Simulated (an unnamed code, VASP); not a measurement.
**Two plane-wave programs on CdS**

```
CELL_PARAMETERS angstrom
4.14483 0.00000 0.00000
-2.07241 3.58952 0.00000
0.00000 0.00000 6.86877
ATOMIC_POSITIONS crystal
Cd 0.33333 0.66667 0.00224
Cd 0.66667 0.33333 0.50224
S 0.33333 0.66667 0.37476
S 0.66667 0.33333 0.87476
```

Alike in both runs: task single point; functional r2SCAN; k mesh 6 × 6 × 4; no spin polarisation.

|  | VASP | unnamed code |
| --- | --- | --- |
| version | VASP 6.6.1 | unnamed code |
| potentials or method | VASP PAW PBE potentials, release 64 (Cd, S) | scalar-relativistic, plane waves, PAW |
| plane-wave cutoff (eV) | 550 | 500 |
| occupations | gaussian, width 0.01 eV | fixed |
| valence electrons in the cell | 36 | 52 |

```csv
,VASP,unnamed code,unnamed code less VASP
gap on the k mesh at the Fermi level (eV),1.57,1.57,+0.002
least direct gap on the mesh (eV),1.57,1.57,+0.002
```

VASP's potentials were made for PBE, not for r2SCAN. VASP's potentials hold 36 valence electrons a cell and the unnamed code's 52, so a difference there can come from the potentials and not from the codes.

Cost of the runs:

|  | VASP | unnamed code |
| --- | --- | --- |
| wall time | not given | 9.7 s |
| run on | 1 core | 4 threads |
| processor | Intel Xeon 8259CL | Intel Xeon Platinum 8259CL (Skylake/Cascade Lake) |
| launch command | `mpirun -np 1 vasp_std > vasp.out` | `dft run input.yaml --threads 4 --pin off --max-ram 10240MiB --backend cpu --events-out ev --progress --plain --runs-dir out` |

Each time is that of a single run on a host shared with other jobs, which can slow it. A run may also have computed things that aren't shown. The unnamed code was a development build. These times show the scale of the cost.
